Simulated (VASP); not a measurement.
Here is a VASP 6.6.1 calculation.

File INCAR:

```
ALGO = Normal ; DIPOL = 0.5 0.5 0.503
EDIFF = 1E-6 ; ENCUT = 400
GGA = PS ; GGA_COMPAT = F
IDIPOL = 3 ; ISIF = 2
ISMEAR = 0 ; IVDW = 13
LASPH = T ; LCHARG = T
LDIPOL = T ; LELF = T
LREAL = F ; LVACPOTAV = T
LVHAR = T ; LWAVE = F
NBANDS = 34 ; NELM = 120
NELMDL = -8 ; PREC = Accurate
SIGMA = 0.04
```

Contents of KPOINTS:

```
k-points
0
Gamma
  12 12 1
```

The input POSCAR:

```
TaTe2WSe2
1.0
    3.4362587075      0.0000000000      0.0000000000
   -1.7181293537      2.9758873346      0.0000000000
    0.0000000000      0.0000000000     25.1800000000
Te W Se Ta
2 1 2 1
Direct
    0.6666666667      0.3333333333      0.2873868543
    0.6666666667      0.3333333333      0.4329421065
    0.3333333333      0.6666666667      0.3601451570
    0.6666666667      0.3333333333      0.5799627403
    0.6666666667      0.3333333333      0.7117615110
    0.3333333333      0.6666666667      0.6456729575
```

Potentials or basis: VASP PAW PBE potentials, release 64 (Te, W_sv, Se, Ta_pv).

Run with:

```console
$ cat potpaw_PBE.64/Te/POTCAR potpaw_PBE.64/W_sv/POTCAR potpaw_PBE.64/Se/POTCAR potpaw_PBE.64/Ta_pv/POTCAR > POTCAR
$ mpirun -np 1 vasp_std > vasp.out
```

Question: What does it give for the largest force?

Answer: 0.048 eV/Å.

Question: Estimate the dispersion energy per atom.

Answer: -0.222 eV.

Question: What does it give for the band gap on the k mesh?

Answer: Zero (an odd number of electrons rules out a gap without spin polarisation).

Forces in eV/Å, atoms in the order of the input:
```
Te   0.000  0.000 -0.036
Te   0.000  0.000  0.034
W    0.000  0.000 -0.002
Se   0.000  0.000 -0.044
Se   0.000  0.000  0.048
Ta   0.000  0.000 -0.001
```

Caveat: the PAW data sets were made with another functional, which shifts forces and pressure a little; spin-orbit coupling is left out, which moves the levels of the heavy elements; an odd number of electrons without spin polarisation forces a metal; a magnetic or distorted state may lie lower.

Run time: the PBEsol+D4 single point behind this (6 atoms in its input) took 9.6 min of wall time on one MPI rank of Intel Xeon 8481C. The host was shared with other jobs, which can slow a run.
